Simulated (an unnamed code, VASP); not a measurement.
## Pd in VASP and in the unnamed code

```
Pd
1.0
     0.00000    1.91935    1.91935
     1.91935    0.00000    1.91935
     1.91935    1.91935    0.00000
Pd
1
Direct
  0.00000 0.00000 0.00000
```

Alike in both runs: functional LDA; k mesh 24 × 24 × 24; no spin polarisation.

The unnamed code relaxed the structure, and its values are those at the end. VASP's run is a single point on that final structure, the one shown.

|  | VASP | unnamed code |
| --- | --- | --- |
| version | VASP 6.6.1 | unnamed code |
| potentials or method | VASP PAW LDA potentials, release 64 (Pd) | plane-wave PAW, scalar-relativistic |
| plane-wave cutoff (eV) | 520 | 420 |
| occupations | methfessel-paxton of order 1, width 0.1 eV | cold, width 0.1 eV |
| valence electrons in the cell | 10 | 18 |

```tsv
	VASP	unnamed code	unnamed code less VASP
pressure (GPa)	0.3	0.0	-0.34
```

LDA's correlation is that of Perdew and Zunger in VASP and of Perdew and Wang (1992) in the unnamed code. VASP's potentials hold 10 valence electrons a cell and the unnamed code's 18, so a difference there can come from the potentials and not from the codes.

Run times:

- unnamed code: 4.1 s of wall time on 4 threads of an Arm Neoverse V2, started by `dft run input.yaml --threads 4 --pin off --max-ram 10240MiB --backend cpu --events-out ev --progress --plain --runs-dir out`.

Each time is that of a single run on a shared host, so it is rough. The unnamed code's time covers its whole relaxation, of 5 steps. The unnamed code was a development build. These times show the scale of the cost.
